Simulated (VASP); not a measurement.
BN, 4 atoms in the cell. The structure is hexagonal, space group P6_3mc (No. 186). Conventional cell: a = 2.554 Å, b = 2.554 Å, c = 4.224 Å, α = 90.00°, β = 90.00°, γ = 120.00°. Within 2.1 Å of B (site symmetry 3m) lie 4 N at 1.57 to 1.58 Å. Within 2.1 Å of N (site symmetry 3m) lie 4 B at 1.57 to 1.58 Å. 

| Item | Value |
| --- | --- |
| Program | VASP 6.6.1 |
| Task | single point |
| Functional | PBE |
| Potentials or basis | VASP PAW PBE potentials, release 64 (B, N) |
| Cutoff | 600 eV |
| k mesh | 12 × 12 × 6 |
| Occupations | gaussian, width 0.02 eV |
| Spin | no spin polarisation |
| Dipole correction | no |
| Further INCAR settings | ALGO = Normal; EDIFF = 1e-06; NBANDS = 16 |

Potentials or basis: VASP PAW PBE potentials, release 64 (B, N).

Launch:

```bash
$ cat potpaw_PBE.64/B/POTCAR potpaw_PBE.64/N/POTCAR > POTCAR
$ mpirun -np 1 vasp_std > vasp.out
```

Hardware: 1 thread of Intel Xeon 8481C, with other jobs on the host.

**Question.** Estimate the wall time of this run.

**Answer.** Wall time 14 s on 1 thread of Intel Xeon 8481C, with other jobs on the host, peak memory 0.15 GiB. Counts: scf iterations 13, k points 76.
